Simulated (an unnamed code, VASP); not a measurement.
One calculation of MnNb, two programs

File INCAR:

```
SYSTEM = MnNb
PREC     = Accurate       ! precision mode
ENCUT    = 600            ! plane-wave cutoff, eV
EDIFF    = 1E-6           ! SCF threshold, eV
ISMEAR   = 0              ! smearing method
SIGMA    = 0.1            ! smearing width, eV
LREAL    = .False.        ! projectors in reciprocal space
LASPH    = .True.         ! aspherical terms in the spheres
NELM     = 100            ! most SCF steps
ALGO     = Normal         ! electronic algorithm
ISIF     = 3              ! what is computed and relaxed
LWAVE    = .False.        ! write WAVECAR
LCHARG   = .False.        ! write CHGCAR
GGA      = PE             ! functional
IBRION   = 2              ! ionic algorithm
NSW      = 90             ! ionic steps
EDIFFG   = -0.04          ! ionic threshold
```

The input KPOINTS:

```
Automatic mesh
0
Gamma
  6 6 6
  0 0 0
```

File POSCAR:

```
MnNb
1.0
    0.0000000000      2.5268444724      2.5268444724
    2.5268444724      0.0000000000      2.5268444724
    2.5268444724      2.5268444724      0.0000000000
Mn Nb
1 1
Direct
    0.0000000000      0.0000000000      0.0000000000
    0.7500000000      0.7500000000      0.7500000000
```

Input for the unnamed code:

```yaml
crystal:
  lattice:
    - [0.0, 2.5268444724, 2.5268444724]
    - [2.5268444724, 0.0, 2.5268444724]
    - [2.5268444724, 2.5268444724, 0.0]
  atoms:
    - { symbol: Mn, position: [0.0, 0.0, 0.0] }
    - { symbol: Nb, position: [0.75, 0.75, 0.75] }
basis:
  ecutwfc: 420
kpoints:
  mp_grid: { grid: [6, 6, 6] }
hamiltonian:
  xc: pbe
scf:
  occupations: { method: gaussian, width: 0.1 }
  lower_state_search: "off"
output:
  forces: true
  stress: true
  eigenvalues: true
relax:
  adjacent_minimum: "off"
  f_tol: 0.04
  max_steps: 70
  cell: { stress_tol: 0.4 }
```

Alike in both runs: task relaxation of cell and atoms; functional PBE; k mesh 6 × 6 × 6; occupations gaussian, width 0.1 eV; no spin polarisation.

|  | VASP | unnamed code |
| --- | --- | --- |
| version | VASP 6.6.1 | unnamed code |
| potentials or method | VASP PAW PBE potentials, release 64 (Mn_pv, Nb_sv), cutoff 600 eV | scalar-relativistic, plane waves, PAW |
| valence electrons in the cell | 26 | 28 |

The unnamed code gave:

| Item | Value |
| --- | --- |
| gap on the k mesh at the Fermi level, each at its own relaxed structure (eV) | none |
| relaxed volume (Å³/atom) | 20.04 |
| relaxed cell length with the largest relative difference (Å) | 3.841 |

**Question.** Estimate VASP's values.

**Answer.** gap on the k mesh at the Fermi level, each at its own relaxed structure (eV): none; relaxed volume (Å³/atom): 20.09; relaxed cell length with the largest relative difference (Å): 3.845.

A gap of «none» marks a metal or a gap that the smearing closes. VASP's potentials hold 26 valence electrons a cell and the unnamed code's 28, so a difference there can come from the potentials and not from the codes.

Noted on VASP's run: the volume moved by over 15 %.

Run times:

- unnamed code: 8.8 s of wall time on 1 thread of an Intel Xeon Platinum 8375C (Ice Lake), started by `dft run input.yaml --threads 1 --pin off --max-ram 2560MiB --backend cpu --events-out ev --progress --plain --runs-dir out`.

Each run was timed once on a host shared with other jobs, which can slow it. The unnamed code's time covers its whole relaxation, of 5 steps. The unnamed code was a development build. These times show the scale of the cost.
